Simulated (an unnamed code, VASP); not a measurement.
## HfO2 in VASP and in the unnamed code

Contents of POSCAR:

```
HfO2
1.0
    4.8382036322      0.0000000000      0.0000000000
    0.0000000000      4.8382036322      0.0000000000
    0.0000000000      0.0000000000      3.2203479185
Hf O
2 4
Direct
    0.0012506031     -0.0007469373      0.0000000000
    0.5023064711      0.5020769488      0.5000000000
    0.1949191829      0.8279043671      0.5000000000
    0.2852391063      0.2748383317      0.0000000000
    0.6750774721      0.6646766975      0.0000000000
    0.8050808171      0.2177427329      0.5000000000
```

The input INCAR.step1:

```
SYSTEM = HfO2
  PREC = Accurate
  ENCUT = 520
  ISMEAR = 0
  SIGMA = 0.05
  LREAL = .FALSE.
  LASPH = .TRUE.
  NELM = 100
  NBANDS = 31
  GGA = PE
  ALGO = Normal
  EDIFF = 1E-4
  LWAVE = .TRUE.
  LCHARG = .FALSE.
```

Contents of INCAR.step2:

```
SYSTEM = HfO2
  PREC = Accurate
  ENCUT = 520
  EDIFF = 1E-6
  ISMEAR = 0
  SIGMA = 0.05
  LREAL = .FALSE.
  LASPH = .TRUE.
  NELM = 100
  ALGO = Normal
  ISIF = 2
  LWAVE = .FALSE.
  LCHARG = .FALSE.
  METAGGA = R2SCAN
  LMIXTAU = .TRUE.
  NBANDS = 31
  ISTART = 1
```

KPOINTS

```
Automatic mesh
0
G
  6 6 8
  0 0 0
```

Input for the unnamed code:

```yaml
crystal:
  lattice:
    - [4.8382036322, 0.0, 0.0]
    - [0.0, 4.8382036322, 0.0]
    - [0.0, 0.0, 3.2203479185]
  atoms:
    - { symbol: Hf, position: [0.0012506031, -0.0007469373, 0.0] }
    - { symbol: Hf, position: [0.5023064711, 0.5020769488, 0.5] }
    - { symbol: O, position: [0.1949191829, 0.8279043671, 0.5] }
    - { symbol: O, position: [0.2852391063, 0.2748383317, 0.0] }
    - { symbol: O, position: [0.6750774721, 0.6646766975, 0.0] }
    - { symbol: O, position: [0.8050808171, 0.2177427329, 0.5] }
basis:
  ecutwfc: 500
kpoints:
  mp_grid: { grid: [6, 6, 8] }
hamiltonian:
  xc: r2scan
scf:
  occupations: { method: gaussian, width: 0.05 }
output:
  forces: true
  stress: true
  eigenvalues: true
```

Change from the starting cell: mode 13 (463.3 1/cm) frozen in, largest displacement +0.175 Å.

Alike in both runs: task single point; functional r2SCAN; k mesh 6 × 6 × 8; occupations gaussian, width 0.05 eV; no spin polarisation.

|  | VASP | unnamed code |
| --- | --- | --- |
| version | VASP 6.6.1 | unnamed code |
| potentials or method | VASP PAW PBE potentials, release 64 (Hf_pv, O) | scalar-relativistic, plane waves, PAW |
| plane-wave cutoff (eV) | 520 | 500 |
| valence electrons in the cell | 44 | 76 |

|  | VASP | unnamed code | unnamed code less VASP |
| --- | --- | --- | --- |
| gap on the k mesh at the Fermi level (eV) | 4.58 | 4.63 | +0.055 |
| least direct gap on the mesh (eV) | 4.63 | 4.68 | +0.054 |
| pressure (GPa) | 1.8 | 4.8 | +2.98 |
| traceless stress, the component that is largest in VASP (GPa) | 2.52 | 2.45 | -0.076 |
| rms of the force components (eV/Å) | 1.118 | 1.135 | +0.0173 |

VASP's potentials were made for PBE, not for r2SCAN. Atom by atom the forces differ by 0.044 eV/Å (rms over components). With one functional, cell and mesh, what is left measures potentials, basis and numerics. VASP's potentials hold 44 valence electrons a cell and the unnamed code's 76, so a difference there can come from the potentials and not from the codes.

Spin-orbit coupling is off throughout.

Time and hardware:

- unnamed code: 43 s of wall time on 2 threads of an Arm Neoverse V2, started by `dft run input.yaml --threads 2 --pin off --max-ram 5120MiB --backend cpu --events-out ev --progress --plain --runs-dir out`.

Each time is that of a single run on a host shared with other jobs, which can slow it. A run may also have computed things that aren't shown. The unnamed code was a development build.
